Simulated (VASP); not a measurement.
Wanted: the native input for a VASP 6.6.1 run.

| Item | Value |
| --- | --- |
| Task | single point |
| Functional | LDA |
| Potentials or basis | VASP PAW LDA potentials, release 64 (Ga_d, P) |
| Cutoff | 500 eV |
| k mesh | 8 × 8 × 8 |
| Occupations | gaussian, width 0.01 eV |
| Spin | no spin polarisation |
| Dipole correction | no |
| Further INCAR settings | ALGO = Normal; EDIFF = 1e-06; NBANDS = 16 |

The structure of GaP lies in POSCAR:

```
GaP
1.0
    0.0000000000      2.7091450042      2.7091450042
    2.7091450042      0.0000000000      2.7091450042
    2.7091450042      2.7091450042      0.0000000000
Ga P
1 1
Direct
    0.0000000000      0.0000000000      0.0000000000
    0.7500000000      0.7500000000      0.7500000000
```

One way to write it, as run:

INCAR

```
ALGO     = Normal         # electronic algorithm
EDIFF    = 1E-6           # SCF threshold, eV
ENCUT    = 500            # plane-wave cutoff, eV
GGA_COMPAT= False        
ISIF     = 2              # what is computed and relaxed
ISMEAR   = 0              # smearing method
LASPH    = True           # aspherical terms in the spheres
LCHARG   = True           # write CHGCAR
LELF     = True           # ELF
LREAL    = False          # projectors in reciprocal space
LVHAR    = True         
LWAVE    = False          # write WAVECAR
NBANDS   = 16             # bands
NELM     = 120            # most SCF steps
PREC     = Accurate       # precision mode
SIGMA    = 0.01           # smearing width, eV
```

KPOINTS

```
k-points
0
Gamma
  8 8 8
```

Potentials or basis: VASP PAW LDA potentials, release 64 (Ga_d, P).

The run is started by

```bash
$ cat potpaw_LDA.64/Ga_d/POTCAR potpaw_LDA.64/P/POTCAR > POTCAR
$ mpirun -np 1 vasp_std > vasp.out
```

Results of the run:

| Property | Result |
| --- | --- |
| Pressure | -1.2 GPa |
| Band gap on the k mesh | 1.46 eV (least direct gap 1.78 eV) |

It took 18 s on 1 thread of Intel Xeon 8481C, with other jobs on the host, peak memory 0.15 GiB.
